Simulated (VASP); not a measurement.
**Si16C17 (a cell with a defect): single point with PBE**

The system is Si16C17 (a cell with a defect).

```
CELL_PARAMETERS angstrom
6.18792 0.00000 0.00000
-3.09396 5.35890 0.00000
0.00000 0.00000 10.12878
ATOMIC_POSITIONS crystal
Si 0.29754 0.13618 0.96487
Si 0.16317 0.34183 0.43921
Si 0.96700 0.00337 0.69103
Si 0.98170 0.99791 0.19604
Si 0.32467 0.66639 0.93895
Si 0.16333 0.83901 0.44057
Si 0.99796 0.50930 0.68994
Si 0.99114 0.50400 0.18965
Si 0.82187 0.16564 0.94444
Si 0.66379 0.34004 0.43733
Si 0.51750 0.00353 0.67874
Si 0.49210 0.00090 0.19349
Si 0.81620 0.66064 0.94302
Si 0.66535 0.84054 0.43380
Si 0.49948 0.52274 0.67338
Si 0.48774 0.49983 0.18975
C 0.39271 0.20194 0.70693
C 0.15392 0.33584 0.25338
C 0.99805 0.00761 0.50470
C 0.96567 0.98613 0.01607
C 0.33329 0.67412 0.74994
C 0.15568 0.83743 0.25438
C 0.99622 0.50573 0.50358
C 0.99057 0.50160 0.00286
C 0.82879 0.17939 0.75575
C 0.65779 0.33762 0.25154
C 0.50153 0.00231 0.49512
C 0.49188 0.99512 0.01017
C 0.82124 0.66520 0.75372
C 0.65249 0.83253 0.25302
C 0.50316 0.51462 0.49263
C 0.47970 0.48778 0.00346
C 0.21929 0.06181 0.80028
```

```json
{
  "Program": "VASP 6.6.1",
  "Task": "single point",
  "Functional": "PBE",
  "Potentials or basis": "VASP PAW PBE potentials, release 64 (Si, C)",
  "Cutoff": "520 eV",
  "k mesh": "1 × 1 × 1, shifted",
  "Occupations": "fermi-dirac, width 0.01 eV",
  "Spin": "no spin polarisation"
}
```

```yaml
Pressure: 7.0 GPa
Largest_force: 0.833 eV/Å
Band_gap_on_the_k_mesh: 0.16 eV
```

Forces in eV/Å, atoms in the order of the input:
```
Si  -0.185  0.395  0.254
Si   0.109 -0.069  0.002
Si   0.423 -0.696  0.172
Si  -0.097  0.088  0.019
Si  -0.019 -0.015  0.063
Si   0.019 -0.066  0.038
Si  -0.148  0.154 -0.010
Si  -0.056  0.038 -0.007
Si  -0.090  0.058  0.070
Si   0.118 -0.037 -0.015
Si   0.079 -0.434 -0.289
Si  -0.093  0.026  0.019
Si  -0.181 -0.016 -0.189
Si   0.184  0.002 -0.098
Si   0.318 -0.049  0.225
Si  -0.125  0.105 -0.016
C   -0.222  0.453 -0.345
C    0.127 -0.135 -0.004
C   -0.132  0.087 -0.030
C    0.056 -0.060  0.050
C   -0.131  0.101 -0.066
C    0.163 -0.111  0.038
C   -0.096  0.029  0.040
C    0.101 -0.114 -0.007
C   -0.101  0.039  0.089
C    0.162 -0.133  0.006
C    0.039  0.093  0.030
C    0.066 -0.124 -0.033
C   -0.342 -0.002 -0.167
C    0.171 -0.130  0.013
C   -0.188  0.013 -0.048
C    0.051 -0.076  0.022
C    0.019  0.587  0.175
```

Stress tensor (GPa, compression positive):
```
 6.49 -0.49 -2.28
-0.49  0.26 -2.27
-2.28 -2.27 14.35
```

Levels at points of the mesh, in eV from the valence-band top:
```
           k point  band 63  band 64  band 65  band 66  band 67  band 68  band 69  band 70
(0.25, 0.25, 0.25)    -2.98    -2.61    -2.56    -0.32     0.77     1.45     1.75     2.01
```

Wall time 6.2 min on 1 thread of Intel Xeon 8481C, on a shared host, peak memory 0.47 GiB.

Caveat: the k points lie up to 0.59 Å⁻¹ apart.
